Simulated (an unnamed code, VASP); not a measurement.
One calculation of Mg3Sb2, two programs

POSCAR

```
Mg3Sb2
1.0
    4.5820000000      0.0000000000      0.0000000000
   -2.2910000000      3.9681284001      0.0000000000
    0.0000000000      0.0000000000      7.2440000000
Mg Sb
3 2
Direct
    0.3333333333      0.6666666667      0.6300000000
    0.6666666667      0.3333333333      0.3700000000
    0.0000000000      0.0000000000      0.0000000000
    0.3333333333      0.6666666667      0.2350000000
    0.6666666667      0.3333333333      0.7650000000
```

Contents of INCAR.step1:

```
SYSTEM = Mg3Sb2
PREC = Accurate
ENCUT = 580
ISMEAR = 0
SIGMA = 0.02
LREAL = .FALSE.
LASPH = .TRUE.
NELM = 120
GGA = PE
ALGO = Normal
EDIFF = 1E-5
LWAVE = .TRUE.
LCHARG = .FALSE.
GGA_COMPAT = .FALSE.
IBRION = 2
EDIFFG = -0.01
NELMIN = 4
NSW = 100
```

File INCAR.step2:

```
SYSTEM = Mg3Sb2
PREC = Accurate
ENCUT = 580
EDIFF = 1E-7
ISMEAR = 0
SIGMA = 0.02
LREAL = .FALSE.
LASPH = .TRUE.
NELM = 120
ALGO = Normal
ISIF = 2
LWAVE = .FALSE.
LCHARG = .FALSE.
METAGGA = R2SCAN
LMIXTAU = .TRUE.
IBRION = 2
NSW = 60
EDIFFG = -0.01
ISTART = 1
GGA_COMPAT = .FALSE.
NELMIN = 4
```

KPOINTS

```
regular mesh
0
G
  6 6 4
  0 0 0
```

Input for the unnamed code:

```yaml
crystal:
  lattice:
    - [4.582, 0.0, 0.0]
    - [-2.291, 3.9681284001, 0.0]
    - [0.0, 0.0, 7.244]
  atoms:
    - { symbol: Mg, position: [0.3333333333, 0.6666666667, 0.63] }
    - { symbol: Mg, position: [0.6666666667, 0.3333333333, 0.37] }
    - { symbol: Mg, position: [0.0, 0.0, 0.0] }
    - { symbol: Sb, position: [0.3333333333, 0.6666666667, 0.235] }
    - { symbol: Sb, position: [0.6666666667, 0.3333333333, 0.765] }
basis:
  ecutwfc: 500
kpoints:
  mp_grid: { grid: [6, 6, 4] }
hamiltonian:
  xc: r2scan
scf:
  occupations: { method: gaussian, width: 0.02 }
output:
  forces: true
  stress: true
  eigenvalues: true
relax:
  adjacent_minimum: "off"
  f_tol: 0.01
  max_steps: 40
```

Alike in both runs: task relaxation of the atoms; functional r2SCAN; k mesh 6 × 6 × 4; occupations gaussian, width 0.02 eV; no spin polarisation.

|  | VASP | unnamed code |
| --- | --- | --- |
| version | VASP 6.6.1 | unnamed code |
| potentials or method | VASP PAW PBE potentials, release 64 (Mg, Sb) | scalar-relativistic, plane waves, PAW |
| plane-wave cutoff (eV) | 580 | 500 |
| valence electrons in the cell | 16 | 60 |

```csv
,VASP,unnamed code,unnamed code less VASP
"gap on the k mesh at the Fermi level, each at its own relaxed structure (eV)",0.56,0.60,+0.039
```

VASP's potentials were made for PBE, not for r2SCAN. VASP's potentials hold 16 valence electrons a cell and the unnamed code's 60, so a difference there can come from the potentials and not from the codes. The unnamed code's warnings: stress scf threshold loose.

Spin-orbit coupling is off throughout.

How long it took:

|  | unnamed code | VASP |
| --- | --- | --- |
| wall time | 55 s | not given |
| run on | 1 thread | 1 core |
| processor | Arm Neoverse V1 | Intel Xeon 6975P-C (Granite Rapids) |
| launch command | `dft run input.yaml --threads 1 --pin off --max-ram 2560MiB --backend cpu --events-out ev --progress --plain --runs-dir out` | `mpirun -np 1 vasp_std > vasp.out` |

Each time is that of a single run on a shared host, so it is rough. The unnamed code's time covers its whole relaxation, of 4 steps. The unnamed code was a development build.
